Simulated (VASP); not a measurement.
Here is a VASP 6.6.1 calculation.

File INCAR:

```
ALGO = Normal
DIPOL = 0.5 0.5 0.358
EDIFF = 1E-6
ENCUT = 400
GGA = PE
GGA_COMPAT = F
IDIPOL = 3
ISIF = 2
ISMEAR = 0
LASPH = T
LCHARG = F
LDIPOL = T
LREAL = F
LWAVE = F
NBANDS = 18
NELM = 120
NELMDL = -8
PREC = Accurate
SIGMA = 0.04
```

KPOINTS

```
k-points
0
Gamma
  12 12 1
```

File POSCAR:

```
TaS2
1.0
    3.2901700926      0.0000000000      0.0000000000
   -1.6450850463      2.8493708830      0.0000000000
    0.0000000000      0.0000000000     25.9000000000
S Ta
2 1
Direct
    0.6666666667      0.3333333333      0.2969401180
    0.6666666667      0.3333333333      0.4184276170
    0.3333333333      0.6666666667      0.3577195400
```

Potentials or basis: VASP PAW PBE potentials, release 64 (S, Ta_pv).

Launch:

```console
$ cat potpaw_PBE.64/S/POTCAR potpaw_PBE.64/Ta_pv/POTCAR > POTCAR
$ mpirun -np 1 vasp_std > vasp.out
```

What does it give for the largest force?

0.129 eV/Å.

Forces on the atoms (eV/Å):
```
S    0.000  0.000 -0.107
S    0.000  0.000  0.129
Ta   0.000  0.000 -0.022
```

Timing: the PBE single point behind this (3 atoms in its input) needed 2.3 min on one MPI rank of Intel Xeon 8259CL. The host was shared with other jobs, which can slow a run.
